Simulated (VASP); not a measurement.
A run of VASP 6.6.1 is set up as follows.

The input INCAR:

```
ALGO = Normal
EDIFF = 1E-6
ENCUT = 500
GGA_COMPAT = False
ISIF = 2
ISMEAR = -1
LASPH = True
LCHARG = True
LELF = True
LREAL = False
LVHAR = True
LWAVE = False
NBANDS = 13
NELM = 120
PREC = Accurate
SIGMA = 0.08
```

File KPOINTS:

```
k-points
0
Gamma
  14 14 14
```

Contents of POSCAR:

```
Sn
1.0
   -1.5184833164      1.5184833164      1.5184833164
    1.5184833164     -1.5184833164      1.5184833164
    1.5184833164      1.5184833164     -1.5184833164
Sn
1
Direct
    0.0000000000      0.0000000000      0.0000000000
```

Potentials or basis: VASP PAW LDA potentials, release 64 (Sn_d).

Launch:

```bash
$ cat potpaw_LDA.64/Sn_d/POTCAR > POTCAR
$ mpirun -np 1 vasp_std > vasp.out
```

What does it give for the band gap on the k mesh?

Zero (bands 7 and 8 overlap by 17.37 eV).

What does it give for the pressure?

153.0 GPa.

Caveat: the cell stands under pressure; spin-orbit coupling is left out, which moves the levels of the heavy elements.

The LDA single point behind this took 9.5 s (wall time) on one MPI rank of Intel Xeon 8481C. The host was shared with other jobs, which can slow a run.
